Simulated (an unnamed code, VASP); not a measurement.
**Ir in VASP and in the unnamed code**

The input INCAR:

```
  PREC = Accurate
  ENCUT = 400
  EDIFF = 1E-8
  ISMEAR = -1
  SIGMA = 0.05
  LREAL = F
  LASPH = T
  NELM = 120
  ALGO = Normal
  ISIF = 2
  LWAVE = F
  LCHARG = F
  LEFG = T
  NBANDS = 10
  GGA_COMPAT = F
```

Contents of KPOINTS:

```
Automatic mesh
0
Gamma
  15 15 15
```

The input POSCAR:

```
Ir
1.0
    0.0000000000      1.9197000000      1.9197000000
    1.9197000000      0.0000000000      1.9197000000
    1.9197000000      1.9197000000      0.0000000000
Ir
1
Direct
    0.0000000000      0.0000000000      0.0000000000
```

Input for the unnamed code:

```yaml
crystal:
  lattice:
    - [0.0, 1.9197, 1.9197]
    - [1.9197, 0.0, 1.9197]
    - [1.9197, 1.9197, 0.0]
  atoms:
    - { symbol: Ir, position: [0.0, 0.0, 0.0] }
kpoints:
  mp_grid: { grid: [15, 15, 15] }
  band_path:
    path:
      - [0.0, 0.0, 0.0]
      - [0.5, 0.0, 0.5]
      - [0.625, 0.25, 0.625]
      - [0.375, 0.375, 0.75]
      - [0.0, 0.0, 0.0]
      - [0.5, 0.5, 0.5]
      - [0.5, 0.25, 0.75]
      - [0.5, 0.0, 0.5]
    npoints: 5
scf:
  occupations: { method: fermi_dirac, width: 0.05 }
hamiltonian:
  xc: lda
  pseudopotentials: { kind: paw }
output:
  forces: true
  stress: true
  eigenvalues: true
  efg: { contact_densities: true }
```

Alike in both runs: task electric field gradients; functional LDA; k mesh 15 × 15 × 15; occupations fermi-dirac, width 0.05 eV; no spin polarisation.

|  | VASP | unnamed code |
| --- | --- | --- |
| version | VASP 6.6.1 | unnamed code |
| potentials or method | VASP PAW LDA potentials, release 64 (Ir) | PAW with the unnamed code's default frozen-core files, scalar-relativistic |
| plane-wave cutoff (eV) | 400 | 420 |
| valence electrons in the cell | 9 | 17 |

VASP gave:

* pressure (GPa): -6.2

Problem. Estimate the unnamed code's values.

Solution. Pressure (GPa): -8.6.

LDA's correlation is that of Perdew and Zunger in VASP and of Perdew and Wang (1992) in the unnamed code. VASP's potentials hold 9 valence electrons a cell and the unnamed code's 17, so a difference there can come from the potentials and not from the codes.

Spin-orbit coupling is off throughout.

Cost of the runs:

- unnamed code: 2.7 s of wall time on 1 thread of an Intel Xeon Platinum 8559C (Emerald Rapids), started by `dft run input.yaml --threads 1 --pin off --max-ram 2048MiB --backend cpu --events-out ev --progress --plain --runs-dir out`.

Each run was timed once on a host shared with other jobs, which can slow it. A run may also have computed things that aren't shown. The unnamed code was a development build. These times show the scale of the cost.
